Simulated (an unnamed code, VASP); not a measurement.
**Two plane-wave programs on Sn4Se5**

```
CELL_PARAMETERS angstrom
4.28621 0.00000 0.00000
-2.14311 3.71197 0.00000
0.00000 0.00000 20.99872
ATOMIC_POSITIONS crystal
Se 0.33333 0.66667 0.16668
Se 0.00000 0.00000 0.33334
Se 0.66667 0.33333 0.50000
Se 0.33333 0.66667 0.66666
Se 0.00000 0.00000 0.83332
Sn 0.66667 0.33333 0.25001
Sn 0.33333 0.66667 0.41667
Sn 0.00000 0.00000 0.58333
Sn 0.66667 0.33333 0.74999
```

Alike in both runs: task single point; functional PBE; k mesh 9 × 9 × 1; occupations gaussian, width 0.05 eV; no spin polarisation.

|  | VASP | unnamed code |
| --- | --- | --- |
| version | VASP 6.6.1 | unnamed code |
| potentials or method | VASP PAW PBE potentials, release 64 (Se, Sn_d) | scalar-relativistic, plane waves, PAW |
| plane-wave cutoff (eV) | 520 | 420 |
| valence electrons in the cell | 86 | 136 |

|  | VASP | unnamed code | unnamed code less VASP |
| --- | --- | --- | --- |
| gap on the k mesh at the Fermi level (eV) | none | none | - |
| rms of the force components (eV/Å) | 0.699 | 0.700 | +0.0006 |

A gap of «none» marks a metal or a gap that the smearing closes. VASP's potentials hold 86 valence electrons a cell and the unnamed code's 136, so a difference there can come from the potentials and not from the codes. The unnamed code's warnings: vacuum density over bound.

Run times:

- unnamed code: 36 s of wall time on 1 thread of an Intel Xeon at 2.7 GHz, started by `dft run input.yaml --threads 1 --pin off --max-ram 2560MiB --backend cpu --events-out ev --progress --plain --runs-dir out`.

Each run was timed once on a host shared with other jobs, which can slow it. A run may also have computed things that aren't shown. The unnamed code was a development build. These times show the scale of the cost.
